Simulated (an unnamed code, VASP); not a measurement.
## One calculation of Ti4CuS8, two programs

```
Ti S Cu
1.0
     6.82000    0.00000    0.00000
    -3.41000    5.90629    0.00000
     0.00000    0.00000   14.90000
Ti S Cu
4 8 1
Direct
  0.99815 0.99630 0.16940
  0.99815 0.50185 0.16940
  0.50000 0.00000 0.15894
  0.50370 0.50185 0.16940
  0.34428 0.15572 0.26756
  0.16667 0.33333 0.07643
  0.34428 0.68855 0.26756
  0.16170 0.83085 0.07127
  0.81145 0.15572 0.26756
  0.66915 0.33830 0.07127
  0.83333 0.66667 0.26719
  0.66915 0.83085 0.07127
  0.16667 0.33333 0.30364
```

Alike in both runs: functional PBE; k mesh 3 × 3 × 1; occupations gaussian, width 0.05 eV; no spin polarisation.

The unnamed code relaxed the structure, and its values are those at the end. VASP's run is a single point on that final structure, the one shown.

|  | VASP | unnamed code |
| --- | --- | --- |
| version | VASP 6.6.1 | unnamed code |
| potentials or method | VASP PAW PBE potentials, release 64 (Ti_sv, S, Cu), cutoff 520 eV | scalar-relativistic, plane waves, PAW |
| valence electrons in the cell | 107 | 115 |

The unnamed code gave:

```
rms of the force components (eV/Å) : 0.005
```

Which values does VASP return?

rms of the force components (eV/Å): 0.007.

VASP's potentials hold 107 valence electrons a cell and the unnamed code's 115, so a difference there can come from the potentials and not from the codes.

Time and hardware:

|  | unnamed code | VASP |
| --- | --- | --- |
| wall time | 46 s | not given |
| run on | 2 threads | 1 core |
| processor | Arm Neoverse V1 | AMD EPYC 9R45 (Zen 5) |
| launch command | `dft run input.yaml --threads 2 --pin off --max-ram 5120MiB --backend cpu --events-out ev --progress --plain --runs-dir out` | `mpirun -np 1 vasp_std > vasp.out` |

Each run was timed once on a shared host, so it is rough. The unnamed code's time covers its whole relaxation, of 8 steps. The unnamed code was a development build. These times show the scale of the cost.
